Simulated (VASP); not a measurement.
A run of VASP 6.6.1:

The input INCAR:

```
SYSTEM = B4N3
  PREC = Accurate
  ENCUT = 1330
  EDIFF = 1E-7
  ISMEAR = 0
  SIGMA = 0.2
  LREAL = .FALSE.
  LASPH = .TRUE.
  NELM = 120
  ALGO = Normal
  ISIF = 3
  LWAVE = .FALSE.
  LCHARG = .FALSE.
  GGA = PE
  IBRION = 2
  NSW = 36
  EDIFFG = -0.08
  GGA_COMPAT = .FALSE.
  NELMIN = 4
```

KPOINTS

```
regular mesh
0
G
  4 4 5
  0 0 0
```

POSCAR

```
B4N3
1.0
    4.9000000000      0.0000000000      0.0000000000
   -2.4500000000      4.2435244800      0.0000000000
    0.0000000000      0.0000000000      3.1000000000
B N
4 3
Direct
    0.5000000000      0.0000000000      0.0000000000
    0.0000000000      0.5000000000      0.0000000000
    0.5000000000      0.5000000000      0.0000000000
    0.0000000000      0.0000000000      0.0000000000
    0.1666700000      0.8333300000      0.0000000000
    0.6666600000      0.8333300000      0.0000000000
    0.1666700000      0.3333400000      0.0000000000
```

Potentials or basis: VASP PAW PBE potentials, release 64 (B_h, N_h).

Run with:

```console
$ cat potpaw_PBE.64/B_h/POTCAR potpaw_PBE.64/N_h/POTCAR > POTCAR
$ mpirun -np 1 vasp_std > vasp.out
```

Hardware: 1 thread of Intel(R) Xeon(R) Platinum 8259CL CPU @ 2.50GHz (Skylake/Cascade Lake), on a shared host.

**Question.** Estimate the wall time of this run.

**Answer.** It took 8.6 min on 1 thread of Intel(R) Xeon(R) Platinum 8259CL CPU @ 2.50GHz (Skylake/Cascade Lake), on a shared host, peak memory 0.4 GiB. Counts: scf iterations 76, k points 12, ion steps 8.
